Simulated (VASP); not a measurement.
NaCa3:

```xyz
4
Lattice="5.4600 0.0000 0.0000 0.0000 5.4600 0.0000 0.0000 0.0000 5.4600" Properties=species:S:1:pos:R:3 pbc="T T T"
Na    0.0000    0.0000    0.0000
Ca    0.0000    2.7300    2.7300
Ca    2.7300    0.0000    2.7300
Ca    2.7300    2.7300    0.0000
```

| Item | Value |
| --- | --- |
| Program | VASP 6.6.1 |
| Task | relaxation of cell and atoms |
| Functional | LDA |
| Potentials or basis | VASP PAW LDA potentials, release 64 (Na_pv, Ca_sv) |
| Cutoff | 500 eV |
| k mesh | 3 × 3 × 3 |
| Occupations | fermi-dirac, width 0.05 eV |
| Spin | no spin polarisation |

At the start: pressure -1.5 GPa; volume 40.69 Å³/atom.

How do energy, volume and symmetry change on relaxing?

Over 3 steps the energy falls by 19.4 meV/atom and the volume is 36.88 Å³/atom (-9.4 %); space group Pm-3m (No. 221, to 0.1 Å) before and after.

The path:
```tsv
step	energy change (eV)	largest force (eV/Å)	pressure (GPa)	volume (Å³)
1	0.0000	0.0000	-1.45	162.77
2	-0.0599	0.0000	-0.76	154.22
3	-0.0778	0.0000	-0.07	147.51
```

Final structure:
```yaml
crystal:
  lattice:
    - [5.28376, 0.00000, 0.00000]
    - [0.00000, 5.28376, 0.00000]
    - [0.00000, 0.00000, 5.28376]
  atoms:
    - { symbol: Na, position: [0.00000, 0.00000, 0.00000] }
    - { symbol: Ca, position: [0.00000, 0.50000, 0.50000] }
    - { symbol: Ca, position: [0.50000, 0.00000, 0.50000] }
    - { symbol: Ca, position: [0.50000, 0.50000, 0.00000] }
```

Caveat: the k points lie up to 0.40 Å⁻¹ apart in the final cell, too coarse for converged energies and pressures of a metal.

Cost: the LDA cell relaxation behind this (4 atoms in its input) needed 16 s of wall time on one MPI rank of Intel Xeon 8481C. Launch command: `mpirun -np 1 vasp_std > vasp.out`. The host was shared with other jobs.
